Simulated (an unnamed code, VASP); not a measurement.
# Bi2Te3 in VASP and in the unnamed code

```
CELL_PARAMETERS angstrom
4.46881 0.00000 0.00000
-2.23441 3.87011 0.00000
0.00000 0.00000 25.46592
ATOMIC_POSITIONS crystal
Bi 0.66667 0.33333 0.15707
Bi 0.00000 0.00000 0.45587
Bi 0.33333 0.66667 0.54413
Bi 0.66667 0.33333 0.84293
Te 0.00000 0.00000 0.22742
Te 0.33333 0.66667 0.30647
Te 0.66667 0.33333 0.38552
Te 0.66667 0.33333 0.61448
Te 0.00000 0.00000 0.69353
Te 0.33333 0.66667 0.77258
```

Alike in both runs: task single point; functional PBE; k mesh 9 × 9 × 1; occupations gaussian, width 0.1 eV; no spin polarisation.

|  | VASP | unnamed code |
| --- | --- | --- |
| version | VASP 6.6.1 | unnamed code |
| potentials or method | VASP PAW PBE potentials, release 64 (Bi_d, Te) | scalar-relativistic, plane waves, PAW |
| plane-wave cutoff (eV) | 520 | 420 |
| valence electrons in the cell | 96 | 156 |

|  | VASP | unnamed code | unnamed code less VASP |
| --- | --- | --- | --- |
| gap on the k mesh at the Fermi level (eV) | none | none | - |
| rms of the force components (eV/Å) | 0.132 | 0.136 | +0.0037 |

A gap of «none» marks a metal or a gap that the smearing closes. The functional is the same, so the differences come from potentials, cutoffs and numerics. VASP's potentials hold 96 valence electrons a cell and the unnamed code's 156, so a difference there can come from the potentials and not from the codes. The unnamed code's warnings: structure snapped to symmetry.

Neither program's run includes spin-orbit coupling.

How long it took:

- unnamed code: 9.9 s of wall time on 4 threads of an Arm Neoverse V1, started by `dft run input.yaml --threads 4 --pin off --max-ram 9216MiB --backend cpu --events-out ev --progress --plain --runs-dir out`.

Each run was timed once on a host shared with other jobs, which can slow it. A run may also have computed things that aren't shown. The unnamed code was a development build.
